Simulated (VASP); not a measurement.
# TlCClO2 (C2/m) in VASP: single point with PBEsol

Aim: the single point of TlCClO2 with PBEsol.

Program: VASP 6.6.1. These are calculated values, not measurements. Logs are shortened: lines on timing, memory, paths and dates and some standing lists are left out, and cuts for length are marked.

### Step 1. The cell of the first run

The structure is monoclinic, space group C2/m (No. 12). Conventional cell: a = 5.977 Å, b = 5.907 Å, c = 9.479 Å, α = 90.00°, β = 95.23°, γ = 90.00°. Within 1.7 Å of C (site symmetry 2) lie 2 O at 1.27 Å and 1 C at 1.57 Å. Within 4.0 Å of Cl (site symmetry m) lie 5 Tl at 3.06 to 3.23 Å and 4 O at 3.24 to 3.37 Å and 4 Cl at 3.68 to 3.79 Å and 2 C at 3.82 Å. O (site symmetry 1) has 1 C at 1.27 Å within 1.7 Å. Tl (site symmetry m) has 4 O at 2.52 to 2.73 Å and 5 Cl at 3.06 to 3.23 Å and 2 C at 3.31 Å within 3.4 Å.

### Step 2. Single point, PBEsol

File INCAR:

```
  PREC = Accurate
  ENCUT = 600
  EDIFF = 1E-6
  ISMEAR = -1
  SIGMA = 0.0184
  LREAL = F
  LASPH = T
  NELM = 120
  ALGO = Normal
  ISIF = 2
  LWAVE = F
  LCHARG = F
  GGA = PS
  NBANDS = 47
  GGA_COMPAT = F
```

File KPOINTS:

```
regular mesh
0
Gamma
  4 4 2
```

File POSCAR:

```
TlCClO2
1.0
    2.9887290000      2.9536660000      0.0000000000
    2.9887290000     -2.9536660000      0.0000000000
    0.8643680000      0.0000000000     -9.4393650000
C Cl O Tl
2 2 4 2
Direct
    0.6330000000      0.3670000000      0.5000000000
    0.3670000000      0.6330000000      0.5000000000
    0.2730000000      0.2730000000      0.8811000000
    0.7270000000      0.7270000000      0.1189000000
    0.7880000000      0.3280000000      0.6109000000
    0.6720000000      0.2120000000      0.3891000000
    0.2120000000      0.6720000000      0.3891000000
    0.3280000000      0.7880000000      0.6109000000
    0.7732000000      0.7732000000      0.7770000000
    0.2268000000      0.2268000000      0.2230000000
```

Potentials or basis: VASP PAW PBE potentials, release 64 (C, Cl, O, Tl_d).

On the command line:

```
cat potpaw_PBE.64/C/POTCAR potpaw_PBE.64/Cl/POTCAR potpaw_PBE.64/O/POTCAR potpaw_PBE.64/Tl_d/POTCAR > POTCAR
mpirun -np 1 vasp_std > vasp.out
```

OUTCAR:

```text
PREC = Accurate
   ENCUT = 600
   EDIFF = 1E-6
   ISMEAR = -1
   LREAL = F
   LASPH = T
   NELM = 120
   ISIF = 2
   GGA = PS

 ion  position               nearest neighbor table
   1  0.633  0.367  0.500-   5 1.27   6 1.27   2 1.57
   2  0.367  0.633  0.500-   7 1.27   8 1.27   1 1.57
   3  0.273  0.273  0.881-   9 3.06   9 3.11   9 3.11  10 3.23   9 3.23
   4  0.727  0.727  0.119-  10 3.06  10 3.11  10 3.11   9 3.23  10 3.23
   5  0.788  0.328  0.611-   1 1.27   9 2.52   9 2.73
   6  0.672  0.212  0.389-   1 1.27  10 2.52  10 2.73
   7  0.212  0.672  0.389-   2 1.27  10 2.52  10 2.73
   8  0.328  0.788  0.611-   2 1.27   9 2.52   9 2.73
   9  0.773  0.773  0.777-   5 2.52   8 2.52   8 2.73   5 2.73   3 3.06   3 3.11   3 3.11   4 3.23
                             3 3.23
  10  0.227  0.227  0.223-   6 2.52   7 2.52   7 2.73   6 2.73   4 3.06   4 3.11   4 3.11   3 3.23
                             4 3.23

  LATTYP: Found a base centered monoclinic cell.
 ALAT       =     5.9774580000
 B/A-ratio  =     0.9882682572
 C/A-ratio  =     1.5857673476
 COS(beta)  =    -0.0911890468

  Lattice vectors:

 A1 = (  -2.9887290000,  -2.9536660000,   0.0000000000)
 A2 = (  -2.9887290000,   2.9536660000,   0.0000000000)
 A3 = (   0.8643680000,   0.0000000000,  -9.4393650000)

Analysis of symmetry for initial positions (statically):
=====================================================================
 Subroutine PRICEL returns:
 Original cell was already a primitive cell.

 Routine SETGRP: Setting up the symmetry group for a
 base centered monoclinic supercell.

 Subroutine GETGRP returns: Found  4 space group operations
 (whereof  4 operations were pure point group operations)
 out of a pool of  4 trial point group operations.

The static configuration has the point symmetry C_2h.

Analysis of symmetry for dynamics (positions and initial velocities):
=====================================================================
 Subroutine PRICEL returns:
 Original cell was already a primitive cell.

 Routine SETGRP: Setting up the symmetry group for a
 base centered monoclinic supercell.

 Subroutine GETGRP returns: Found  4 space group operations
 (whereof  4 operations were pure point group operations)
 out of a pool of  4 trial point group operations.

The dynamic configuration has the point symmetry C_2h.

 Subroutine INISYM returns: Found  4 space group operations
 (whereof  4 operations are pure point group operations),
 and found     1 'primitive' translations

----------------------------------------------------------------------------------------

                                     Primitive cell

  volume of cell :     166.6559

  direct lattice vectors                    reciprocal lattice vectors
     2.988729000  2.953666000  0.000000000     0.167295195  0.169281158  0.015319316
     2.988729000 -2.953666000  0.000000000     0.167295195 -0.169281158  0.015319316
     0.864368000  0.000000000 -9.439365000     0.000000000  0.000000000 -0.105939330

  length of vectors
     4.201980947  4.201980947  9.478857718     0.238492084  0.238492084  0.105939330

  position of ions in fractional coordinates (direct lattice)
     0.633000000  0.367000000  0.500000000
     0.367000000  0.633000000  0.500000000
     0.273000000  0.273000000  0.881100000
     0.727000000  0.727000000  0.118900000
     0.788000000  0.328000000  0.610900000
     0.672000000  0.212000000  0.389100000
     0.212000000  0.672000000  0.389100000
     0.328000000  0.788000000  0.610900000
     0.773200000  0.773200000  0.777000000
     0.226800000  0.226800000  0.223000000

  ion indices of the primitive-cell ions
   primitive index   ion index
                 1           1
                 2           2
                 3           3
                 4           4
                 5           5
                 6           6
                 7           7
                 8           8
                 9           9
                10          10

----------------------------------------------------------------------------------------

 KPOINTS: regular mesh

Automatic generation of k-mesh.
 Grid dimensions read from file:
 generate k-points for:    4    4    2

 Generating k-lattice:

  Cartesian coordinates                     Fractional coordinates (reciprocal lattice)
     0.041823799  0.042320289  0.003829829     0.250000000  0.000000000  0.000000000
     0.041823799 -0.042320289  0.003829829     0.000000000  0.250000000  0.000000000
     0.000000000  0.000000000 -0.052969665     0.000000000  0.000000000  0.500000000

  Length of vectors
     0.059623021  0.059623021  0.052969665

  Shift w.r.t. Gamma in fractional coordinates (k-lattice)
     0.000000000  0.000000000  0.000000000

 Subroutine IBZKPT returns following result:
 ===========================================

 Found     14 irreducible k-points:

 Following reciprocal coordinates:
            Coordinates               Weight
  0.000000  0.000000  0.000000      1.000000
  0.250000 -0.000000  0.000000      4.000000
  0.500000 -0.000000  0.000000      2.000000
  0.250000  0.250000  0.000000      2.000000
  0.500000  0.250000 -0.000000      4.000000
 -0.250000  0.250000  0.000000      2.000000
  0.500000  0.500000  0.000000      1.000000
  0.000000  0.000000  0.500000      1.000000
  0.250000 -0.000000  0.500000      4.000000
  0.500000 -0.000000  0.500000      2.000000
  0.250000  0.250000  0.500000      2.000000
  0.500000  0.250000  0.500000      4.000000
 -0.250000  0.250000  0.500000      2.000000
  0.500000  0.500000  0.500000      1.000000
   k-points           NKPTS =     14   k-points in BZ     NKDIM =     14   number of bands    NBANDS=     47
   number of dos      NEDOS =    301   number of ions     NIONS =     10
   total plane-waves  NPLWV = 103680
   dimension x,y,z NGX =    36 NGY =   36 NGZ =   80
   dimension x,y,z NGXF=    72 NGYF=   72 NGZF=  160
   ions per type =               2   2   4   2
   NGX,Y,Z   is equivalent  to a cutoff of  14.24, 14.24, 14.03 a.u.
   NGXF,Y,Z  is equivalent  to a cutoff of  28.49, 28.49, 28.06 a.u.
 SYSTEM =  unknown system
   PREC   = accura    normal or accurate (medium, high low for compatibility)
   ISTART =      0    job   : 0-new  1-cont  2-samecut
   ICHARG =      2    charge: 1-file 2-atom 10-const
   ISPIN  =      1    spin polarized calculation?
   LNONCOLLINEAR =      F non collinear calculations
   LSORBIT =      F    spin-orbit coupling
   LASPH  =      T    aspherical Exc in radial PAW
   ENCUT  =  600.0 eV  44.10 Ry    6.64 a.u.   8.39  8.39 18.93*2*pi/ulx,y,z
   NELM   =    120;   NELMIN=  2; NELMDL= -5     # of ELM steps
   EDIFF  = 0.1E-05   stopping-criterion for ELM
   LREAL  =      F    real-space projection
   EDIFFG = 0.1E-04   stopping-criterion for IOM
   NSW    =      0    number of steps for IOM
   IBRION =     -1    ionic relax: 0-MD 1-quasi-New 2-CG
   NFREE  =      0    steps in history (QN), initial steepest desc. (CG)
   ISIF   =      2    stress and relaxation
   ISYM   =      2    0-nonsym 1-usesym 2-fastsym
   POTIM  = 0.5000    time-step for ionic-motion
   TEBEG  =    0.0;   TEEND  =   0.0 temperature during run
   PSTRESS=    0.0 pullay stress
   NELECT =      72.0000    total number of electrons
   NUPDOWN=      -1.0000    fix difference up-down
   EMIN   =  10.00;   EMAX   =-10.00  energy-range for DOS
   EFERMI =   0.00;   METHOD = LEGACY
   ISMEAR =    -1;   SIGMA  =   0.02  broadening in eV -4-tet -1-fermi 0-gaus
   EFERMI_NEDOS =   21; number of points for ismear=-14 and -15
   IALGO  =     38    algorithm
   IMIX   =      4    mixing-type and parameters
     AMIX     =   0.40;   BMIX     =  1.00
     AMIX_MAG =   1.60;   BMIX_MAG =  1.00
  volume/ion in A,a.u.               =      16.67       112.46
  Fermi-wavevector in a.u.,A,eV,Ry     =   1.237596  2.338717 20.839267  1.531643
  Thomas-Fermi vector in A             =   2.372156
   LORBIT       =      0    0 simple, 1 ext, 2 COOP (PROOUT), +10 PAW based schemes
   GGA     = PS    functional components
   LHFCALC =     F    Hartree Fock is set to
   AEXX    =    0.0000 exact exchange contribution
   IVDW    =     0    specifies the selected vdW correction
   LEPSILON=     F    determine dielectric tensor
   LRPA    =     F    only Hartree local field effects (RPA)
 non-spin polarized calculation
  energy-cutoff  :      600.00
  volume of cell :      166.66
 maximum number of plane-waves:      5587
 NGX is ok and might be reduce to    36

 number of electron      72.0000000 magnetization

 Free energy of the ion-electron system (eV)
  ---------------------------------------------------
  ext. energy  EPLUGINS =         0.00000000
  ---------------------------------------------------
  free energy    TOTEN  =       -57.78489211 eV

  energy without entropy =      -57.77987825  energy(sigma->0) =      -57.78238518

 E-fermi :   2.1734     XC(G=0):  -9.7228

 val. band max:        2.0977004828   @ k =   0.5000   0.5000   0.0000
 cond. band min:       2.1783187187   @ k =  -0.2500   0.2500   0.5000
 fundamental gap:      0.0806182358
 Fermi energy:         2.1733509006

 k-point     1 :       0.0000    0.0000    0.0000
  band No.  band energies     occupation
      1     -19.9810      2.00000
      2     -18.8209      2.00000
      3     -17.6364      2.00000
      4     -16.9372      2.00000
      5     -11.7903      2.00000
      6     -11.4344      2.00000
[... 39 lines left out ...]
     46      10.7321      0.00000
     47      11.2783      0.00000

 k-point     2 :       0.2500   -0.0000    0.0000
  band No.  band energies     occupation
      1     -19.8979      2.00000
      2     -18.9111      2.00000
      3     -17.6020      2.00000
      4     -16.9680      2.00000
      5     -11.6864      2.00000
      6     -11.4285      2.00000
[... 592 lines left out ...]
 k-point    14 :       0.5000    0.5000    0.5000
  band No.  band energies     occupation
      1     -19.6563      2.00000
      2     -19.1289      2.00000
      3     -17.5550      2.00000
      4     -17.0081      2.00000
      5     -11.4760      2.00000
      6     -11.4657      2.00000
[... 39 lines left out ...]
     46      11.3595      0.00000
     47      11.4358      0.00000

------------------------ aborting loop because EDIFF is reached ----------------------------------------

  FORCE on cell =-STRESS in cart. coord.  units (eV):
  Direction    XX          YY          ZZ          XY          YZ          ZX
  --------------------------------------------------------------------------------------
  -------------------------------------------------------------------------------------
  Total       -2.9609648     -3.3929919     -5.0487492      0.0000000      0.0000000      1.6106033
  in kB      -28.4657826    -32.6191549    -48.5370842      0.0000000      0.0000000     15.4838331
  external PRESSURE =     -36.5406739 kB  Pullay stress =       0.0000000 kB

 VOLUME and BASIS-vectors are now :
 -----------------------------------------------------------------------------
  energy-cutoff  :      600.00
  volume of cell :      166.66
      direct lattice vectors                 reciprocal lattice vectors
     2.988729000  2.953666000  0.000000000     0.167295195  0.169281158  0.015319316
     2.988729000 -2.953666000  0.000000000     0.167295195 -0.169281158  0.015319316
     0.864368000  0.000000000 -9.439365000     0.000000000  0.000000000 -0.105939330

 POSITION                                       TOTAL-FORCE (eV/Angst)
 -----------------------------------------------------------------------------------
      3.42091      0.78568     -4.71968         0.000000      0.432883     -0.000000
      3.42091     -0.78568     -4.71968         0.000000     -0.432883      0.000000
      2.39344      0.00000     -8.31702        -0.150568      0.000000     -0.045569
      4.44839      0.00000     -1.12234         0.150568      0.000000      0.045569
      3.86346      1.35869     -5.76651        -0.258603     -0.186084      0.650181
      2.97836      1.35869     -3.67286         0.258603     -0.186084     -0.650181
      2.97836     -1.35869     -3.67286         0.258603      0.186084     -0.650181
      3.86346     -1.35869     -5.76651        -0.258603      0.186084      0.650181
      5.29338      0.00000     -7.33439         0.018392      0.000000     -0.142766
      1.54844      0.00000     -2.10498        -0.018392      0.000000      0.142766
 -----------------------------------------------------------------------------------
    total drift:                                0.000000      0.000000     -0.000000

  FREE ENERGIE OF THE ION-ELECTRON SYSTEM (eV)
  ---------------------------------------------------
  free  energy   TOTEN  =       -57.7848921059 eV

  energy  without entropy=      -57.7798782471  energy(sigma->0) =      -57.78238518
```

Wall time 3.7 min (1 thread of Intel Xeon 8481C, shared host); peak memory 0.38 GiB.

Results:

```
Free energy            : -57.7849 eV
Pressure               : -3.7 GPa
Largest force          : 0.724 eV/Å
Band gap on the k mesh : zero (bands 36 and 37 overlap by 0.68 eV)
```

Forces in eV/Å, atoms in the order of the input:
```
C    0.000  0.433  0.000
C    0.000 -0.433  0.000
Cl  -0.151  0.000 -0.046
Cl   0.151  0.000  0.046
O   -0.259 -0.186  0.650
O    0.259 -0.186 -0.650
O    0.259  0.186 -0.650
O   -0.259  0.186  0.650
Tl   0.018  0.000 -0.143
Tl  -0.018  0.000  0.143
```

Levels at points of the mesh, in eV from the Fermi level:
| k point | band 33 | band 34 | band 35 | band 36 | band 37 | band 38 | band 39 | band 40 |
| --- | --- | --- | --- | --- | --- | --- | --- | --- |
| (0.00, 0.00, 0.00) | -1.38 | -1.34 | -1.25 | -1.03 | -0.19 | 2.49 | 5.21 | 5.35 |
| (0.50, 0.00, 0.00) | -1.43 | -1.32 | -0.75 | 0.33 | 0.50 | 2.83 | 4.71 | 4.92 |
| (0.50, 0.50, 0.00) | -1.76 | -1.73 | -0.82 | -0.78 | -0.08 | 3.25 | 5.87 | 6.30 |
| (0.00, 0.00, 0.50) | -1.57 | -1.12 | -1.03 | -0.98 | -0.30 | 2.47 | 4.93 | 5.52 |
| (0.50, 0.00, 0.50) | -1.32 | -1.24 | -0.84 | 0.33 | 0.54 | 2.81 | 4.75 | 4.79 |
| (0.50, 0.50, 0.50) | -1.65 | -1.13 | -0.88 | -0.40 | -0.35 | 3.13 | 5.88 | 6.11 |

Caveat: the k points lie up to 0.37 Å⁻¹ apart, too coarse for converged energies and pressures of a metal; the PAW data sets were made with another functional, which shifts forces and pressure a little; spin-orbit coupling is left out, which moves the levels of the heavy elements.

The gap in the log of VASP goes by the Fermi energy; the results here count the filled bands.